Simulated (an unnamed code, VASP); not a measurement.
**Ta in VASP and in the unnamed code**

Contents of INCAR:

```
PREC = Accurate
ENCUT = 520
EDIFF = 1E-6
ISMEAR = -1
SIGMA = 0.1
LREAL = F
LASPH = T
NELM = 80
ALGO = Normal
ISIF = 2
LWAVE = F
LCHARG = F
GGA = CA
NBANDS = 12
```

The input KPOINTS:

```
regular mesh
0
Gamma
  15 15 15
```

The input POSCAR:

```
Ta
1.0
    0.0000000000      2.1504327521      2.1504327521
    2.1504327521      0.0000000000      2.1504327521
    2.1504327521      2.1504327521      0.0000000000
Ta
1
Direct
    0.0000000000      0.0000000000      0.0000000000
```

Input for the unnamed code:

```yaml
crystal:
  lattice:
    - [0.0, 2.1504327521, 2.1504327521]
    - [2.1504327521, 0.0, 2.1504327521]
    - [2.1504327521, 2.1504327521, 0.0]
  atoms:
    - { symbol: Ta, position: [0.0, 0.0, 0.0] }
hamiltonian:
  xc: lda
  pseudopotentials:
    kind: paw
    paw:
      Ta: "pseudopotentials/Ta.paw"
basis:
  ecutwfc: 420
  fft_grid_basis: typed
kpoints:
  mp_grid: { grid: [15, 15, 15], shift: [0, 0, 0] }
magnetization:
  spin_polarized: false
scf:
  occupations: { method: fermi_dirac, width: 0.1 }
  lower_state_search: "off"
output:
  stress: true
```

Alike in both runs: task single point; functional LDA; k mesh 15 × 15 × 15; occupations fermi-dirac, width 0.1 eV; no spin polarisation.

|  | VASP | unnamed code |
| --- | --- | --- |
| version | VASP 6.6.1 | unnamed code |
| potentials or method | VASP PAW LDA potentials, release 64 (Ta_pv), cutoff 520 eV | plane waves (420 eV) with PAW, scalar-relativistic |
| valence electrons in the cell | 11 | 13 |

```tsv
	VASP	unnamed code	unnamed code less VASP
pressure (GPa)	-18.7	-19.2	-0.51
```

LDA's correlation is that of Perdew and Zunger in VASP and of Perdew and Wang (1992) in the unnamed code. VASP's potentials hold 11 valence electrons a cell and the unnamed code's 13, so a difference there can come from the potentials and not from the codes.

Neither program's run includes spin-orbit coupling.

How long it took:

|  | VASP | unnamed code |
| --- | --- | --- |
| wall time | not given | 0.77 s |
| run on | 1 core | 2 threads |
| processor | Intel Xeon 8259CL | Arm Neoverse V2 |
| launch command | `mpirun -np 1 vasp_std > vasp.out` | `dft run input.yaml --threads 2 --pin off --max-ram 5120MiB --backend cpu --events-out ev --progress --plain --runs-dir out` |

Each time is that of a single run on a host shared with other jobs, which can slow it. A time includes anything else that the run computed. The unnamed code was a development build.
